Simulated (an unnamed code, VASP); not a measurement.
## Mg2Si: VASP beside the unnamed code

```
Mg Si
1.0
     3.13003    3.13003    0.00000
    -3.13003    3.13003    0.00000
     0.00000    3.13003    3.13003
Mg Si
2 1
Cartesian
  -1.5650 4.6950 1.5650
  1.5650 4.6950 1.5650
  0.0000 0.0000 0.0000
```

Alike in both runs: functional LDA; k mesh 10 × 10 × 10; occupations fermi-dirac, width 0.1 eV; no spin polarisation.

The unnamed code relaxed the structure, and its values are those at the end. VASP's run is a single point on that final structure, the one shown.

```csv
,VASP,unnamed code
version,VASP 6.6.1,unnamed code
potentials or method,"VASP PAW LDA potentials, release 64 (Mg, Si)","PAW with the unnamed code's default frozen-core files, scalar-relativistic"
plane-wave cutoff (eV),600,420
valence electrons in the cell,8,24
```

|  | VASP | unnamed code | unnamed code less VASP |
| --- | --- | --- | --- |
| pressure (GPa) | -0.3 | 0.0 | +0.28 |

LDA's correlation is that of Perdew and Zunger in VASP and of Perdew and Wang (1992) in the unnamed code. VASP's potentials hold 8 valence electrons a cell and the unnamed code's 24, so a difference there can come from the potentials and not from the codes.

How long it took:

|  | VASP | unnamed code |
| --- | --- | --- |
| wall time | not given | 8 s |
| run on | 1 core | 1 thread |
| processor | Intel Xeon Platinum 8375C (Ice Lake) | Intel Xeon Platinum 8488C (Sapphire Rapids) |
| launch command | `mpirun -np 1 vasp_std > vasp.out` | `dft run input.yaml --threads 1 --pin off --max-ram 3072MiB --backend cpu --events-out ev --progress --plain --runs-dir out` |

Each time is that of a single run on a host shared with other jobs, which can slow it. The unnamed code's time covers its whole relaxation, of 5 steps. The unnamed code was a development build. These times show the scale of the cost.
